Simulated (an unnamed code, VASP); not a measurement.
**Two plane-wave programs on Si2W**

```
CELL_PARAMETERS angstrom
-1.61452 1.61452 3.93369
1.61452 -1.61452 3.93369
1.61452 1.61452 -3.93369
ATOMIC_POSITIONS crystal
Si 0.33457 0.33457 0.00000
Si 0.66543 0.66543 0.00000
W 0.00000 0.00000 0.00000
```

Alike in both runs: functional PBE; k mesh 18 × 18 × 18; occupations gaussian, width 0.1 eV; no spin polarisation.

The unnamed code relaxed the structure, and its values are those at the end. VASP's run is a single point on that final structure, the one shown.

|  | VASP | unnamed code |
| --- | --- | --- |
| version | VASP 6.6.1 | unnamed code |
| potentials or method | VASP PAW PBE potentials, release 64 (Si, W_sv) | scalar-relativistic, plane waves, PAW |
| plane-wave cutoff (eV) | 520 | 420 |
| valence electrons in the cell | 22 | 22 |

The unnamed code gave:

- gap on the k mesh at the Fermi level (eV): none
- pressure (GPa): 0.0

Question: What did VASP give for the same quantities?

Answer: gap on the k mesh at the Fermi level (eV): none; pressure (GPa): 0.1.

A gap of «none» marks a metal or a gap that the smearing closes. With one functional, cell and mesh, what is left measures potentials, basis and numerics.

Neither program's run includes spin-orbit coupling.

Time and hardware:

- unnamed code: 47 s of wall time on 2 threads of an Intel Xeon Platinum 8375C (Ice Lake), started by `dft run input.yaml --threads 2 --pin off --max-ram 5120MiB --backend cpu --events-out ev --progress --plain --runs-dir out`.

Each run was timed once on a host shared with other jobs, which can slow it. The unnamed code's time covers its whole relaxation, of 6 steps. The unnamed code was a development build.
